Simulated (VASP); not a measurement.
# W3S in VASP: notebook

W3S is run at these levels: PBE; tasks: relaxation of the atoms.

All numbers are computed with VASP 6.6.1; they aren't measurements. Logs are shortened: lines on timing, memory, paths and dates and some standing lists are left out, and cuts for length are marked.

## (1) The cell of the first run

The cell holds a slab with vacuum, 4 atoms: a = 2.855 Å, b = 2.855 Å, c = 20.197 Å, α = 90.00°, β = 90.00°, γ = 120.00°.

## (2) Relaxation of the atoms, PBE

INCAR reads:

```
ALGO = Normal
DIPOL = 0.5 0.5 0.369
EDIFF = 1E-7
EDIFFG = -0.025
ENCUT = 520
GGA = PE
IBRION = 2
IDIPOL = 3
ISIF = 2
ISMEAR = 0
LASPH = True
LCHARG = False
LDIPOL = True
LREAL = False
LWAVE = False
NELM = 60
NSW = 36
PREC = Accurate
SIGMA = 0.1
```

KPOINTS reads:

```
k-points
0
Gamma
  9 9 1
```

POSCAR reads:

```
W3S
1.0
    2.8545944806      0.0000000000      0.0000000000
   -1.4272972403      2.4721513377      0.0000000000
    0.0000000000      0.0000000000     20.1971108355
W S
3 1
Selective dynamics
Direct
    0.6666666667      0.3333333333      0.1980481284  F F F
    0.3333333333      0.6666666667      0.3143337982  F F F
    0.0000000000      0.0000000000      0.4306116309  F F F
    0.1666666667      0.3333333333      0.5345565894  F F T
```

Potentials or basis: VASP PAW PBE potentials, release 64 (W_sv, S).

Launch:

```sh
$ cat potpaw_PBE.64/W_sv/POTCAR potpaw_PBE.64/S/POTCAR > POTCAR
$ mpirun -np 1 vasp_std > vasp.out
```

OUTCAR:

```text
EDIFF = 1E-7
   EDIFFG = -0.025
   ENCUT = 520
   GGA = PE
   IBRION = 2
   ISIF = 2
   ISMEAR = 0
   LASPH = True
   LREAL = False
   NELM = 60
   NSW = 36
   PREC = Accurate

 ion  position               nearest neighbor table
   1  0.667  0.333  0.198-   2 2.87   2 2.87   2 2.87
   2  0.333  0.667  0.314-   3 2.87   3 2.87   3 2.87   1 2.87   1 2.87   1 2.87
   3  0.000  0.000  0.431-   4 2.26   2 2.87   2 2.87   2 2.87   4 3.03   4 3.03
   4  0.167  0.333  0.535-   3 2.26   3 3.03   3 3.03

  LATTYP: Found a hexagonal cell.
 ALAT       =     2.8545944806
 C/A-ratio  =     7.0752994770

  Lattice vectors:

 A1 = (   2.8545944806,   0.0000000000,   0.0000000000)
 A2 = (  -1.4272972403,   2.4721513377,   0.0000000000)
 A3 = (   0.0000000000,   0.0000000000,  20.1971108355)

Analysis of symmetry for initial positions (statically):
=====================================================================
 Subroutine PRICEL returns:
 Original cell was already a primitive cell.

 Routine SETGRP: Setting up the symmetry group for a
 hexagonal supercell.

 Subroutine GETGRP returns: Found  2 space group operations
 (whereof  2 operations were pure point group operations)
 out of a pool of 24 trial point group operations.

The static configuration has the point symmetry C_1h.

Analysis of symmetry for dynamics (positions and initial velocities):
=====================================================================
 Subroutine PRICEL returns:
 Original cell was already a primitive cell.

 Routine SETGRP: Setting up the symmetry group for a
 hexagonal supercell.

 Subroutine GETGRP returns: Found  2 space group operations
 (whereof  2 operations were pure point group operations)
 out of a pool of 24 trial point group operations.

The dynamic configuration has the point symmetry C_1h.

Analysis of constrained symmetry for selective dynamics:
=====================================================================
 Subroutine PRICEL returns:
 Original cell was already a primitive cell.

 Routine SETGRP: Setting up the symmetry group for a
 hexagonal supercell.

 Subroutine GETGRP returns: Found  2 space group operations
 (whereof  2 operations were pure point group operations)
 out of a pool of 24 trial point group operations.

The constrained configuration has the point symmetry C_1h.

 Subroutine INISYM returns: Found  2 space group operations
 (whereof  2 operations are pure point group operations),
 and found     1 'primitive' translations

----------------------------------------------------------------------------------------

                                     Primitive cell

  volume of cell :     142.5308

  direct lattice vectors                    reciprocal lattice vectors
     2.854594481  0.000000000  0.000000000     0.350312455  0.202252990  0.000000000
    -1.427297240  2.472151338  0.000000000     0.000000000  0.404505980  0.000000000
     0.000000000  0.000000000 20.197110835     0.000000000  0.000000000  0.049512032

  length of vectors
     2.854594481  2.854594481 20.197110835     0.404505980  0.404505980  0.049512032

  position of ions in fractional coordinates (direct lattice)
     0.666666667  0.333333333  0.198048128
     0.333333333  0.666666667  0.314333798
     0.000000000  0.000000000  0.430611631
     0.166666667  0.333333333  0.534556589

  ion indices of the primitive-cell ions
   primitive index   ion index
                 1           1
                 2           2
                 3           3
                 4           4

----------------------------------------------------------------------------------------
[... 83 lines left out ...]
   EFERMI =   0.00;   METHOD = LEGACY
   ISMEAR =     0;   SIGMA  =   0.10  broadening in eV -4-tet -1-fermi 0-gaus
   EFERMI_NEDOS =   21; number of points for ismear=-14 and -15
   IALGO  =     38    algorithm
   IMIX   =      4    mixing-type and parameters
     AMIX     =   0.40;   BMIX     =  1.00
     AMIX_MAG =   1.60;   BMIX_MAG =  1.00
  volume/ion in A,a.u.               =      35.63       240.46
  Fermi-wavevector in a.u.,A,eV,Ry     =   1.138988  2.152374 17.650740  1.297293
  Thomas-Fermi vector in A             =   2.275692
   LORBIT       =      0    0 simple, 1 ext, 2 COOP (PROOUT), +10 PAW based schemes
   GGA     = PE    functional components
   LHFCALC =     F    Hartree Fock is set to
   AEXX    =    0.0000 exact exchange contribution
   IVDW    =     0    specifies the selected vdW correction
   LEPSILON=     F    determine dielectric tensor
   LRPA    =     F    only Hartree local field effects (RPA)
 conjugate gradient relaxation of ions
 non-spin polarized calculation
 Gauss-broadening in eV      SIGMA  =   0.10
  energy-cutoff  :      520.00
  volume of cell :      142.53
 maximum number of plane-waves:      3867
 NGX is ok and might be reduce to    24
   NGX = 11   NGY = 11   NGZ = 75

 dipolmoment           0.000000      0.000000      0.588636 electrons x Angstroem

--------------------------------------- Ionic step        1  -------------------------------------------

 number of electron      48.0000001 magnetization

 Free energy of the ion-electron system (eV)
  ---------------------------------------------------
  ext. energy  EPLUGINS =         0.00000000
  ---------------------------------------------------
  free energy    TOTEN  =       -39.78231828 eV

  energy without entropy =      -39.75727324  energy(sigma->0) =      -39.76979576

------------------------ aborting loop because EDIFF is reached ----------------------------------------

  FORCE on cell =-STRESS in cart. coord.  units (eV):
  Direction    XX          YY          ZZ          XY          YZ          ZX
  --------------------------------------------------------------------------------------
  -------------------------------------------------------------------------------------
  Total       -1.3984502     -2.0898979     -0.3174932      0.0000000      2.5186601      0.0000000
  in kB      -15.7198671    -23.4923753     -3.5689152      0.0000000     28.3120565      0.0000000
  external PRESSURE =     -14.2603859 kB  Pullay stress =       0.0000000 kB

 VOLUME and BASIS-vectors are now :
 -----------------------------------------------------------------------------
  energy-cutoff  :      520.00
  volume of cell :      142.53
      direct lattice vectors                 reciprocal lattice vectors
     2.854594481  0.000000000  0.000000000     0.350312455  0.202252990  0.000000000
    -1.427297240  2.472151338  0.000000000     0.000000000  0.404505980  0.000000000
     0.000000000  0.000000000 20.197110835     0.000000000  0.000000000  0.049512032

 POSITION                                       TOTAL-FORCE (eV/Angst)
 -----------------------------------------------------------------------------------
      1.42730      0.82405      4.00000        -0.000000     -0.021861      0.002087
     -0.00000      1.64810      6.34863        -0.000000     -0.111052      0.083486
      0.00000      0.00000      8.69711        -0.000000     -0.893821     -0.052475
      0.00000      0.82405     10.79650         0.000000      1.026734     -0.033098
 -----------------------------------------------------------------------------------
    total drift:                               -0.000000      0.000072      0.000287

  FREE ENERGIE OF THE ION-ELECTRON SYSTEM (eV)
  ---------------------------------------------------
  free  energy   TOTEN  =       -39.7823182757 eV

  energy  without entropy=      -39.7572732391  energy(sigma->0) =      -39.76979576

--------------------------------------- Ionic step        2  -------------------------------------------

 number of electron      48.0000001 magnetization

 dipolmoment           0.000000      0.000000     -0.019975 electrons x Angstroem

 Free energy of the ion-electron system (eV)
  ---------------------------------------------------
  ext. energy  EPLUGINS =         0.00000000
  ---------------------------------------------------
  free energy    TOTEN  =       -39.78235704 eV

  energy without entropy =      -39.75731131  energy(sigma->0) =      -39.76983417

 E-fermi :   1.9496     XC(G=0):  -6.6891

 val. band max:        1.9477837907   @ k =   0.0000   0.0000   0.0000
 cond. band min:       2.0567562617   @ k =   0.2222   0.1111   0.0000
 fundamental gap:      0.1089724710
 Fermi energy:         1.9496434131

 k-point     1 :       0.0000    0.0000    0.0000
  band No.  band energies     occupation
      1     -72.1287      2.00000
      2     -71.7996      2.00000
      3     -71.7439      2.00000
      4     -36.6811      2.00000
      5     -36.2731      2.00000
      6     -35.9019      2.00000
[... 733 lines left out ...]
     27       3.2900      0.00000
     28       4.1330      0.00000

 [... further k-points ...]

------------------------ aborting loop because EDIFF is reached ----------------------------------------

 vacuum level on the upper side and lower side of the slab       (xc-potential included)        -0.338         0.086

  FORCE on cell =-STRESS in cart. coord.  units (eV):
  Direction    XX          YY          ZZ          XY          YZ          ZX
  --------------------------------------------------------------------------------------
  -------------------------------------------------------------------------------------
  Total       -1.3927496     -2.0668353     -0.2755309      0.0000000      2.5366777      0.0000000
  in kB      -15.6557866    -23.2331305     -3.0972210      0.0000000     28.5145914      0.0000000
  external PRESSURE =     -13.9953794 kB  Pullay stress =       0.0000000 kB

 VOLUME and BASIS-vectors are now :
 -----------------------------------------------------------------------------
  energy-cutoff  :      520.00
  volume of cell :      142.53
      direct lattice vectors                 reciprocal lattice vectors
     2.854594481  0.000000000  0.000000000     0.350312455  0.202252990  0.000000000
    -1.427297240  2.472151338  0.000000000     0.000000000  0.404505980  0.000000000
     0.000000000  0.000000000 20.197110835     0.000000000  0.000000000  0.049512032

 POSITION                                       TOTAL-FORCE (eV/Angst)
 -----------------------------------------------------------------------------------
      1.42730      0.82405      4.00000         0.000000     -0.022063      0.001701
     -0.00000      1.64810      6.34863         0.000000     -0.111567      0.083218
      0.00000      0.00000      8.69711         0.000000     -0.901316     -0.070646
      0.00000      0.82405     10.79490        -0.000000      1.034945     -0.014273
 -----------------------------------------------------------------------------------
    total drift:                               -0.000000      0.000017      0.000213

  FREE ENERGIE OF THE ION-ELECTRON SYSTEM (eV)
  ---------------------------------------------------
  free  energy   TOTEN  =       -39.7823570376 eV

  energy  without entropy=      -39.7573113076  energy(sigma->0) =      -39.76983417

 reached required accuracy - stopping structural energy minimisation

 vacuum level on the upper side and lower side of the slab         6.478         6.921
```

Run time: 3.4 min. Hardware: 1 thread of Intel Xeon Platinum 8259CL at 2.50GHz (Skylake/Cascade Lake), shared host; peak memory 0.33 GiB.

Results:

```yaml
Free_energy: -39.7824 eV
Energy_gained_by_relaxing: 0.0 meV/atom
Ionic_steps: 2
Band_gap_on_the_k_mesh: zero (bands 24 and 25 overlap by 0.85 eV)
```

Final structure:
```yaml
crystal:
  lattice:
    - [2.85459, 0.00000, 0.00000]
    - [-1.42730, 2.47215, 0.00000]
    - [0.00000, 0.00000, 20.19711]
  atoms:
    - { symbol: W, position: [0.66667, 0.33333, 0.19805] }
    - { symbol: W, position: [0.33333, 0.66667, 0.31433] }
    - { symbol: W, position: [0.00000, 0.00000, 0.43061] }
    - { symbol: S, position: [0.16667, 0.33333, 0.53448] }
```

Caveat: spin-orbit coupling is left out, which moves the levels of the heavy elements.

## (3) Relaxation of the atoms, PBE

INCAR reads:

```
ALGO = Fast
DIPOL = 0.5 0.5 0.366
EDIFF = 1E-6
EDIFFG = -0.025
ENCUT = 520
GGA = PE
IBRION = 2
IDIPOL = 3
ISIF = 2
ISMEAR = 0
LASPH = T
LCHARG = F
LDIPOL = T
LREAL = F
LWAVE = F
NELM = 100
NSW = 36
PREC = Accurate
SIGMA = 0.1
```

KPOINTS is that of step 2.

Edit POSCAR of step 2 so:

```diff
@@ -12,2 +12,2 @@
     0.0000000000      0.0000000000      0.4306116309  F F F
-    0.1666666667      0.3333333333      0.5345565894  F F T
+    0.0000000000      0.5000000000      0.5206932204  F F T
```

Potentials or basis: VASP PAW PBE potentials, release 64 (W_sv, S).

Launch:

```sh
$ cat potpaw_PBE.64/W_sv/POTCAR potpaw_PBE.64/S/POTCAR > POTCAR
$ mpirun -np 1 vasp_std > vasp.out
```

Run time: 9.6 min. Hardware: 1 thread of Oxide Virtual Turin-like, shared host; peak memory 0.3 GiB.

Results (log left out):

* Free energy: -40.2768 eV
* Energy gained by relaxing: 8.9 meV/atom
* Ionic steps: 3
* Band gap on the k mesh: zero (bands 24 and 25 overlap by 0.72 eV)

The path:
| step | energy change (eV) | largest force on free atoms (eV/Å) | pressure (GPa) |
| --- | --- | --- | --- |
| 1 | 0.0000 | 1.0080 | 1.19 |
| 2 | -0.0317 | 0.3149 | 0.19 |
| 3 | -0.0356 | 0.0011 | -0.30 |

Final structure:
```
W S
1.0
     2.85459    0.00000    0.00000
    -1.42730    2.47215    0.00000
     0.00000    0.00000   20.19711
W S
3 1
Cartesian
  1.4273 0.8241 4.0000
  0.0000 1.6481 6.3486
  0.0000 0.0000 8.6971
  -0.7136 1.2361 10.5905
```

Levels at points of the mesh, in eV from the Fermi level:
| k point | band 22 | band 23 | band 24 | band 25 | band 26 | band 27 |
| --- | --- | --- | --- | --- | --- | --- |
| (0.00, 0.00, 0.00) | -0.89 | -0.49 | -0.17 | -0.04 | 0.06 | 0.19 |

Caveat: spin-orbit coupling is left out, which moves the levels of the heavy elements.

## (4) Relaxation of the atoms, PBE

INCAR reads:

```
ALGO     = Normal         # electronic algorithm
DIPOL    = 0.5 0.5 0.369
EDIFF    = 1E-6           # SCF threshold, eV
EDIFFG   = -0.025         # ionic threshold
ENCUT    = 520            # plane-wave cutoff, eV
GGA      = PE             # functional
IBRION   = 2              # ionic algorithm
IDIPOL   = 3            
ISIF     = 2              # what is computed and relaxed
ISMEAR   = 0              # smearing method
LASPH    = T              # aspherical terms in the spheres
LCHARG   = F              # write CHGCAR
LDIPOL   = T            
LREAL    = F              # projectors in reciprocal space
LWAVE    = F              # write WAVECAR
NELM     = 60             # most SCF steps
NSW      = 36             # ionic steps
PREC     = Accurate       # precision mode
SIGMA    = 0.1            # smearing width, eV
```

KPOINTS is that of step 3.

Edit POSCAR of step 3 so:

```diff
@@ -12,2 +12,2 @@
     0.0000000000      0.0000000000      0.4306116309  F F F
-    0.0000000000      0.5000000000      0.5206932204  F F T
+    0.3333333333      0.1666666667      0.5345565894  F F T
```

Launch:

```sh
$ cat potpaw_PBE.64/W_sv/POTCAR potpaw_PBE.64/S/POTCAR > POTCAR
$ mpirun -np 1 vasp_std > vasp.out
```

Run time: 6.6 min. Hardware: 1 thread of Oxide Virtual Turin-like, shared host; peak memory 0.29 GiB.

It converged, with:

```
Free energy            : -39.7647 eV
Band gap on the k mesh : zero (bands 24 and 25 overlap by 0.89 eV)
```

Final structure:
```
W S
1.0
     2.85459    0.00000    0.00000
    -1.42730    2.47215    0.00000
     0.00000    0.00000   20.19711
W S
3 1
Direct
  0.66667 0.33333 0.19805
  0.33333 0.66667 0.31433
  0.00000 0.00000 0.43061
  0.33333 0.16667 0.53456
```

Levels at points of the mesh, in eV from the Fermi level:
```
           k point  band 20  band 21  band 22  band 23  band 24  band 25  band 26  band 27  band 28
(0.00, 0.00, 0.00)    -0.91    -0.70    -0.42    -0.40    -0.02     0.01     0.18     1.35     1.74
```

Caveat: the relaxation stopped at its first step, so nothing moved; spin-orbit coupling is left out, which moves the levels of the heavy elements.

## (5) Overview

| cell | gap on the mesh (eV) |
| --- | --- |
| atoms relaxed, atomic positions A | none |
| atoms relaxed, atomic positions B | none |
| atoms relaxed, atomic positions C | none |

Alike in all rows: task relaxation of the atoms; level PBE; potentials or basis VASP PAW PBE potentials, release 64 (W_sv, S); no spin polarisation; k mesh 9 × 9 × 1; cutoff (eV) 520; smearing gaussian 0.1 eV.

Caveats: spin-orbit coupling is left out, which moves the levels of the heavy elements; the relaxation stopped at its first step, so nothing moved (at least some runs).

Total energies depend on the potentials used, so only differences within one code and one set of settings carry meaning.

The gap in the log of VASP goes by the Fermi energy; the results here count the filled bands.